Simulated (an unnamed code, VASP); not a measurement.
# InSe in VASP and in the unnamed code

```xyz
8
Lattice="1.6424 0.0000 -4.8023 0.0000 4.1011 0.0000 9.9884 1.2303 4.6486" Properties=species:S:1:pos:R:3 pbc="T T T"
In    5.2573    0.0000   -2.2311
In    9.4303    2.0505    2.4943
In    6.3734    0.0000    2.0774
In    2.2004    2.0505   -2.6480
Se    3.2479    0.0000   -4.0177
Se    7.4209    2.0505    0.7077
Se    8.3828    0.0000    3.8640
Se    4.2098    2.0505   -0.8614
```

Alike in both runs: task single point; functional r2SCAN; k mesh 5 × 7 × 3; occupations gaussian, width 0.05 eV; no spin polarisation.

```csv
,VASP,unnamed code
version,VASP 6.6.1,unnamed code
potentials or method,"VASP PAW PBE potentials, release 64 (In_d, Se)","scalar-relativistic, plane waves, PAW"
plane-wave cutoff (eV),520,500
valence electrons in the cell,76,116
```

|  | VASP | unnamed code | unnamed code less VASP |
| --- | --- | --- | --- |
| gap on the k mesh at the Fermi level (eV) | 0.95 | 0.95 | +0.003 |
| least direct gap on the mesh (eV) | 1.33 | 1.33 | +0.005 |
| pressure (GPa) | -0.2 | -0.2 | -0.03 |
| traceless stress, the component that is largest in VASP (GPa) | -2.07 | -2.07 | +0.002 |
| rms of the force components (eV/Å) | 0.250 | 0.246 | -0.0036 |

VASP's potentials were made for PBE, not for r2SCAN. Atom by atom the forces differ by 0.007 eV/Å (rms over components). VASP's potentials hold 76 valence electrons a cell and the unnamed code's 116, so a difference there can come from the potentials and not from the codes.

Time and hardware:

|  | VASP | unnamed code |
| --- | --- | --- |
| wall time | not given | 73 s |
| run on | 1 core | 2 threads |
| processor | virtual AMD Turin | Intel Xeon Platinum 8259CL (Skylake/Cascade Lake) |
| launch command | `mpirun -np 1 vasp_std > vasp.out` | `dft run input.yaml --threads 2 --pin off --max-ram 5120MiB --backend cpu --events-out ev --progress --plain --runs-dir out` |

Each run was timed once on a shared host, so it is rough. A run may also have computed things that aren't shown. The unnamed code was a development build.
